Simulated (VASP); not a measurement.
A run of VASP 6.6.1:

File INCAR:

```
  PREC = Accurate
  ENCUT = 500
  EDIFF = 1E-6
  ISMEAR = 0
  SIGMA = 0.1
  LREAL = F
  LASPH = T
  NELM = 120
  ALGO = Normal
  ISIF = 2
  LWAVE = F
  LCHARG = F
  GGA = PE
  NBANDS = 15
  GGA_COMPAT = F
```

File KPOINTS:

```
Automatic mesh
0
Gamma
  6 6 6
```

POSCAR

```
CsCl
1.0
    0.0000000000      3.3921849663      3.3921849663
    3.3921849663      0.0000000000      3.3921849663
    3.3921849663      3.3921849663      0.0000000000
Cs Cl
1 1
Direct
    0.0000000000      0.0000000000      0.0000000000
    0.5000000000      0.5000000000      0.5000000000
```

Potentials or basis: VASP PAW PBE potentials, release 64 (Cs_sv, Cl).

The run is started by

```bash
$ cat potpaw_PBE.64/Cs_sv/POTCAR potpaw_PBE.64/Cl/POTCAR > POTCAR
$ mpirun -np 1 vasp_std > vasp.out
```

Hardware: 1 thread of Intel Xeon 8259CL (shared host).

Question: Estimate the wall time of this run.

Answer: Wall time 32 s on 1 thread of Intel Xeon 8259CL, on a shared host, peak memory 0.2 GiB. Counts: scf iterations 13, k points 16.
